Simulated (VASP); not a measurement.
# CoSi (P2_13) in VASP: single point with PBE

Aim: the single point of CoSi with PBE.

Program: VASP 6.6.1. These are calculated values, not measurements. Logs are shortened: lines on timing, memory, paths and dates and some standing lists are left out, and cuts for length are marked.

## Step 1: The cell of the first run

It takes space group P2_13 (No. 198, cubic). Conventional cell: a = 4.431 Å, b = 4.431 Å, c = 4.431 Å, α = 90.00°, β = 90.00°, γ = 90.00°. Co (site symmetry 3) has 7 Si at 2.32 to 2.43 Å and 6 Co at 2.72 Å within 3.1 Å. Within 3.1 Å of Si (site symmetry 3) lie 7 Co at 2.32 to 2.43 Å and 6 Si at 2.74 Å.

## Step 2: Single point, PBE

POSCAR reads:

```
CoSi
1.0
    4.4308434880      0.0000000000      0.0000000000
    0.0000000000      4.4308434880      0.0000000000
    0.0000000000      0.0000000000      4.4308434880
Co Si
4 4
Direct
    0.1450204866      0.1450204866      0.1450204866
    0.3549795134      0.8549795134      0.6450204866
    0.6450204866      0.3549795134      0.8549795134
    0.8549795134      0.6450204866      0.3549795134
    0.8431592503      0.8431592503      0.8431592503
    0.6568407497      0.1568407497      0.3431592503
    0.3431592503      0.6568407497      0.1568407497
    0.1568407497      0.3431592503      0.6568407497
```

INCAR.step1 reads:

```
SYSTEM = CoSi
PREC = Accurate ; ENCUT = 520
EDIFF = 1E-6 ; ISMEAR = 0
SIGMA = 0.1 ; LREAL = .FALSE.
LASPH = .TRUE. ; NELM = 120
ALGO = Normal ; ISIF = 2
LWAVE = .FALSE. ; LCHARG = .TRUE.
LMAXMIX = 4 ; GGA = PE
NBANDS = 36 ; GGA_COMPAT = .FALSE.
NEDOS = 2001 ; LORBIT = 11
```

KPOINTS.step1 reads:

```
regular mesh
0
G
  8 8 8
  0 0 0
```

INCAR.step2 reads:

```
SYSTEM = CoSi
PREC = Accurate ; ENCUT = 520
EDIFF = 1E-6 ; ISMEAR = -5
SIGMA = 0.1 ; LREAL = .FALSE.
LASPH = .TRUE. ; NELM = 120
ALGO = Normal ; ISIF = 2
LWAVE = .FALSE. ; LCHARG = .FALSE.
LMAXMIX = 4 ; GGA = PE
LORBIT = 11 ; NEDOS = 2001
ICHARG = 11 ; GGA_COMPAT = .FALSE.
```

KPOINTS.step2 reads:

```
regular mesh
0
G
  12 12 12
  0 0 0
```

Potentials or basis: VASP PAW PBE potentials, release 64 (Co, Si).

Launch:

```
$ cat potpaw_PBE.64/Co/POTCAR potpaw_PBE.64/Si/POTCAR > POTCAR
$ cp INCAR.step1 INCAR
$ cp KPOINTS.step1 KPOINTS
$ mpirun -np 1 vasp_std > vasp.out
$ cp INCAR.step2 INCAR
$ cp KPOINTS.step2 KPOINTS
$ mpirun -np 1 vasp_std > vasp.out
```

OUTCAR:

```text
SYSTEM = CoSi
   PREC = Accurate
   ENCUT = 520
   EDIFF = 1E-6
   ISMEAR = -5
   LREAL = .FALSE.
   LASPH = .TRUE.
   NELM = 120
   ISIF = 2
   GGA = PE
   LORBIT = 11
   ICHARG = 11

 ion  position               nearest neighbor table
   1  0.145  0.145  0.145-   5 2.32   6 2.34   7 2.34   8 2.34   7 2.43   8 2.43   6 2.43   3 2.72
                             4 2.72   2 2.72   2 2.72   4 2.72   3 2.72
   2  0.355  0.855  0.645-   6 2.32   5 2.34   7 2.34   8 2.34   7 2.43   8 2.43   5 2.43   1 2.72
                             1 2.72   3 2.72   3 2.72   4 2.72   4 2.72
   3  0.645  0.355  0.855-   7 2.32   6 2.34   5 2.34   8 2.34   8 2.43   6 2.43   5 2.43   1 2.72
                             4 2.72   2 2.72   2 2.72   4 2.72   1 2.72
   4  0.855  0.645  0.355-   8 2.32   6 2.34   7 2.34   5 2.34   6 2.43   5 2.43   7 2.43   1 2.72
                             3 2.72   2 2.72   1 2.72   2 2.72   3 2.72
   5  0.843  0.843  0.843-   1 2.32   2 2.34   3 2.34   4 2.34   3 2.43   4 2.43   2 2.43   6 2.74
                             8 2.74   6 2.74   8 2.74   7 2.74   7 2.74
   6  0.657  0.157  0.343-   2 2.32   1 2.34   3 2.34   4 2.34   3 2.43   4 2.43   1 2.43   5 2.74
                             5 2.74   7 2.74   7 2.74   8 2.74   8 2.74
   7  0.343  0.657  0.157-   3 2.32   2 2.34   1 2.34   4 2.34   4 2.43   2 2.43   1 2.43   6 2.74
                             8 2.74   8 2.74   6 2.74   5 2.74   5 2.74
   8  0.157  0.343  0.657-   4 2.32   2 2.34   3 2.34   1 2.34   2 2.43   1 2.43   3 2.43   5 2.74
                             7 2.74   5 2.74   7 2.74   6 2.74   6 2.74

  LATTYP: Found a simple cubic cell.
 ALAT       =     4.4308434880

  Lattice vectors:

 A1 = (   4.4308434880,   0.0000000000,   0.0000000000)
 A2 = (   0.0000000000,   4.4308434880,   0.0000000000)
 A3 = (   0.0000000000,   0.0000000000,   4.4308434880)

Analysis of symmetry for initial positions (statically):
=====================================================================
 Subroutine PRICEL returns:
 Original cell was already a primitive cell.

 Routine SETGRP: Setting up the symmetry group for a
 simple cubic supercell.

 Subroutine GETGRP returns: Found 12 space group operations
 (whereof  3 operations were pure point group operations)
 out of a pool of 48 trial point group operations.

The static configuration has the point symmetry C_3 .
 The point group associated with its full space group is T   .

Analysis of symmetry for dynamics (positions and initial velocities):
=====================================================================
 Subroutine PRICEL returns:
 Original cell was already a primitive cell.

 Routine SETGRP: Setting up the symmetry group for a
 simple cubic supercell.

 Subroutine GETGRP returns: Found 12 space group operations
 (whereof  3 operations were pure point group operations)
 out of a pool of 48 trial point group operations.

The dynamic configuration has the point symmetry C_3 .
 The point group associated with its full space group is T   .

 Subroutine INISYM returns: Found 12 space group operations
 (whereof  3 operations are pure point group operations),
 and found     1 'primitive' translations

----------------------------------------------------------------------------------------

                                     Primitive cell

  volume of cell :      86.9880

  direct lattice vectors                    reciprocal lattice vectors
     4.430843488  0.000000000  0.000000000     0.225690662  0.000000000  0.000000000
     0.000000000  4.430843488  0.000000000     0.000000000  0.225690662  0.000000000
     0.000000000  0.000000000  4.430843488     0.000000000  0.000000000  0.225690662

  length of vectors
     4.430843488  4.430843488  4.430843488     0.225690662  0.225690662  0.225690662

  position of ions in fractional coordinates (direct lattice)
     0.145020487  0.145020487  0.145020487
     0.354979513  0.854979513  0.645020487
     0.645020487  0.354979513  0.854979513
     0.854979513  0.645020487  0.354979513
     0.843159250  0.843159250  0.843159250
     0.656840750  0.156840750  0.343159250
     0.343159250  0.656840750  0.156840750
     0.156840750  0.343159250  0.656840750

  ion indices of the primitive-cell ions
   primitive index   ion index
                 1           1
                 2           2
                 3           3
                 4           4
                 5           5
                 6           6
                 7           7
                 8           8

----------------------------------------------------------------------------------------

 KPOINTS: regular mesh

Automatic generation of k-mesh.
 Grid dimensions read from file:
 generate k-points for:   12   12   12

 Generating k-lattice:

  Cartesian coordinates                     Fractional coordinates (reciprocal lattice)
     0.018807555  0.000000000  0.000000000     0.083333333  0.000000000  0.000000000
     0.000000000  0.018807555  0.000000000     0.000000000  0.083333333  0.000000000
     0.000000000  0.000000000  0.018807555     0.000000000  0.000000000  0.083333333

  Length of vectors
     0.018807555  0.018807555  0.018807555

  Shift w.r.t. Gamma in fractional coordinates (k-lattice)
     0.000000000  0.000000000  0.000000000

 TETIRR: Found   1645 inequivalent tetrahedra from    10368

 Subroutine IBZKPT returns following result:
 ===========================================

 Found    119 irreducible k-points:

 Following reciprocal coordinates:
            Coordinates               Weight
  0.000000  0.000000  0.000000      1.000000
  0.083333  0.000000  0.000000      6.000000
  0.166667  0.000000  0.000000      6.000000
  0.250000  0.000000  0.000000      6.000000
  0.333333  0.000000  0.000000      6.000000
  0.416667  0.000000  0.000000      6.000000
[... 16 lines left out ...]
 -0.166667  0.333333  0.000000     12.000000
  0.416667  0.166667  0.000000     12.000000
 [... further k-points ...]
   k-points           NKPTS =    119   k-points in BZ     NKDIM =    119   number of bands    NBANDS=     31
   number of dos      NEDOS =   2001   number of ions     NIONS =      8
   total plane-waves  NPLWV =  46656
   dimension x,y,z NGX =    36 NGY =   36 NGZ =   36
   dimension x,y,z NGXF=    72 NGYF=   72 NGZF=   72
   ions per type =               4   4
   NGX,Y,Z   is equivalent  to a cutoff of  13.51, 13.51, 13.51 a.u.
   NGXF,Y,Z  is equivalent  to a cutoff of  27.01, 27.01, 27.01 a.u.
 SYSTEM =  CoSi
   PREC   = accura    normal or accurate (medium, high low for compatibility)
   ISTART =      0    job   : 0-new  1-cont  2-samecut
   ICHARG =     11    charge: 1-file 2-atom 10-const
   ISPIN  =      1    spin polarized calculation?
   LNONCOLLINEAR =      F non collinear calculations
   LSORBIT =      F    spin-orbit coupling
   LASPH  =      T    aspherical Exc in radial PAW
   ENCUT  =  520.0 eV  38.22 Ry    6.18 a.u.   8.24  8.24  8.24*2*pi/ulx,y,z
   NELM   =    120;   NELMIN=  2; NELMDL=  0     # of ELM steps
   EDIFF  = 0.1E-05   stopping-criterion for ELM
   LREAL  =      F    real-space projection
   EDIFFG = 0.1E-04   stopping-criterion for IOM
   NSW    =      0    number of steps for IOM
   IBRION =     -1    ionic relax: 0-MD 1-quasi-New 2-CG
   NFREE  =      0    steps in history (QN), initial steepest desc. (CG)
   ISIF   =      2    stress and relaxation
   ISYM   =      2    0-nonsym 1-usesym 2-fastsym
   POTIM  = 0.5000    time-step for ionic-motion
   TEBEG  =    0.0;   TEEND  =   0.0 temperature during run
   PSTRESS=    0.0 pullay stress
   NELECT =      52.0000    total number of electrons
   NUPDOWN=      -1.0000    fix difference up-down
   EMIN   =  10.00;   EMAX   =-10.00  energy-range for DOS
   EFERMI =   0.00;   METHOD = LEGACY
   ISMEAR =    -5;   SIGMA  =   0.10  broadening in eV -4-tet -1-fermi 0-gaus
   EFERMI_NEDOS =   21; number of points for ismear=-14 and -15
   IALGO  =     38    algorithm
   IMIX   =      4    mixing-type and parameters
     AMIX     =   0.40;   BMIX     =  1.00
     AMIX_MAG =   1.60;   BMIX_MAG =  1.00
  volume/ion in A,a.u.               =      10.87        73.38
  Fermi-wavevector in a.u.,A,eV,Ry     =   1.379080  2.606084 25.876408  1.901862
  Thomas-Fermi vector in A             =   2.504083
   LORBIT       =     11    0 simple, 1 ext, 2 COOP (PROOUT), +10 PAW based schemes
   GGA     = PE    functional components
   LHFCALC =     F    Hartree Fock is set to
   AEXX    =    0.0000 exact exchange contribution
   IVDW    =     0    specifies the selected vdW correction
   LEPSILON=     F    determine dielectric tensor
   LRPA    =     F    only Hartree local field effects (RPA)
 non-spin polarized calculation
 Fermi weights with tetrahedron method with Bloechl corrections
  energy-cutoff  :      520.00
  volume of cell :       86.99
 maximum number of plane-waves:      2367
 NGX is ok and might be reduce to    36

 number of electron      52.0000004 magnetization

 Free energy of the ion-electron system (eV)
  ---------------------------------------------------
  ext. energy  EPLUGINS =         0.00000000
  ---------------------------------------------------
  free energy    TOTEN  =       -54.74795503 eV

  energy without entropy =      -54.74795503  energy(sigma->0) =      -54.74795503

 E-fermi :  12.0824     XC(G=0): -12.8670

 val. band max:       12.0991747135   @ k =   0.0000   0.0000   0.0000
 cond. band min:      12.0929914555   @ k =   0.0833   0.0833   0.0000
 fundamental gap:     -0.0061832580
 Fermi energy:        12.0823525681

 k-point     1 :       0.0000    0.0000    0.0000
  band No.  band energies     occupation
      1      -1.5642      2.00000
      2       3.9299      2.00000
      3       3.9299      2.00000
      4       3.9299      2.00000
      5       6.6303      2.00000
      6       6.6303      2.00000
[... 23 lines left out ...]
     30      14.5990      0.00000
     31      15.0176      0.00000

 k-point     2 :       0.0833    0.0000    0.0000
  band No.  band energies     occupation
      1      -1.5124      2.00000
      2       3.4281      2.00000
      3       3.9631      2.00000
      4       4.3287      2.00000
      5       6.3118      2.00000
      6       6.6622      2.00000
[... 23 lines left out ...]
     30      14.7124      0.00000
     31      14.7613      0.00000

 k-point     3 :       0.1667    0.0000    0.0000
  band No.  band energies     occupation
      1      -1.3577      2.00000
      2       2.8229      2.00000
      3       4.0615      2.00000
      4       4.6609      2.00000
      5       6.1095      2.00000
      6       6.7488      2.00000
[... 703 lines left out ...]
     30      14.3895      0.00000
     31      14.8857      0.00000

 k-point    24 :       0.4167    0.1667    0.0000
  band No.  band energies     occupation
      1      -0.1116      2.00000
      2       0.9935      2.00000
      3       4.0380      2.00000
      4       4.7747      2.00000
      5       6.2674      2.00000
      6       6.5113      2.00000
[... 23 lines left out ...]
     30      14.0267      0.00000
     31      15.0059      0.00000

 [... further k-points ...]

------------------------ aborting loop because EDIFF is reached ----------------------------------------

  FORCE on cell =-STRESS in cart. coord.  units (eV):
  Direction    XX          YY          ZZ          XY          YZ          ZX
  --------------------------------------------------------------------------------------
  -------------------------------------------------------------------------------------
  Total       -0.1632750     -0.1632750     -0.1632750      0.0000000      0.0000000      0.0000000
  in kB       -3.0072611     -3.0072611     -3.0072611      0.0000000      0.0000000      0.0000000
  external PRESSURE =      -3.0072611 kB  Pullay stress =       0.0000000 kB

 VOLUME and BASIS-vectors are now :
 -----------------------------------------------------------------------------
  energy-cutoff  :      520.00
  volume of cell :       86.99
      direct lattice vectors                 reciprocal lattice vectors
     4.430843488  0.000000000  0.000000000     0.225690662  0.000000000  0.000000000
     0.000000000  4.430843488  0.000000000     0.000000000  0.225690662  0.000000000
     0.000000000  0.000000000  4.430843488     0.000000000  0.000000000  0.225690662

 POSITION                                       TOTAL-FORCE (eV/Angst)
 -----------------------------------------------------------------------------------
      0.64256      0.64256      0.64256         0.001741      0.001741      0.001741
      1.57286      3.78828      2.85798        -0.001741     -0.001741      0.001741
      2.85798      1.57286      3.78828         0.001741     -0.001741     -0.001741
      3.78828      2.85798      1.57286        -0.001741      0.001741     -0.001741
      3.73591      3.73591      3.73591         0.003318      0.003318      0.003318
      2.91036      0.69494      1.52048        -0.003318     -0.003318      0.003318
      1.52048      2.91036      0.69494         0.003318     -0.003318     -0.003318
      0.69494      1.52048      2.91036        -0.003318      0.003318     -0.003318
 -----------------------------------------------------------------------------------
    total drift:                               -0.000000      0.000000      0.000000

  FREE ENERGIE OF THE ION-ELECTRON SYSTEM (eV)
  ---------------------------------------------------
  free  energy   TOTEN  =       -54.7479550254 eV

  energy  without entropy=      -54.7479550254  energy(sigma->0) =      -54.74795503

 total charge

# of ion       s       p       d       tot
------------------------------------------
    1        0.436   0.617   7.565   8.618
    2        0.436   0.617   7.565   8.618
    3        0.436   0.617   7.565   8.618
    4        0.436   0.617   7.565   8.618
    5        0.725   0.884   0.000   1.609
    6        0.725   0.884   0.000   1.609
    7        0.725   0.884   0.000   1.609
    8        0.725   0.884   0.000   1.609
--------------------------------------------------
tot          4.645   6.004  30.258  40.907
```

Wall time 3.7 min (1 thread of AMD EPYC 9R45 (Zen 5), shared host); peak memory 0.35 GiB.

Results:

* Valence electrons inside the program's atomic spheres: Co 8.62; Si 1.61

Levels at points of the mesh, in eV from the Fermi level:
```tsv
k point	band 24	band 25	band 26	band 27	band 28	band 29
(0.00, 0.00, 0.00)	-0.75	0.02	0.02	0.02	2.52	2.52
(0.50, 0.00, 0.00)	-0.62	-0.46	-0.46	1.03	1.03	1.51
(0.50, 0.50, 0.00)	-0.97	-0.01	-0.01	0.61	0.61	2.03
(0.50, 0.50, 0.50)	-1.19	-0.20	-0.20	-0.20	-0.20	5.43
```

Caveat: the run has no spin polarisation. Spin polarisation is off, so any magnetic state and its effect on volume and gap are missing.
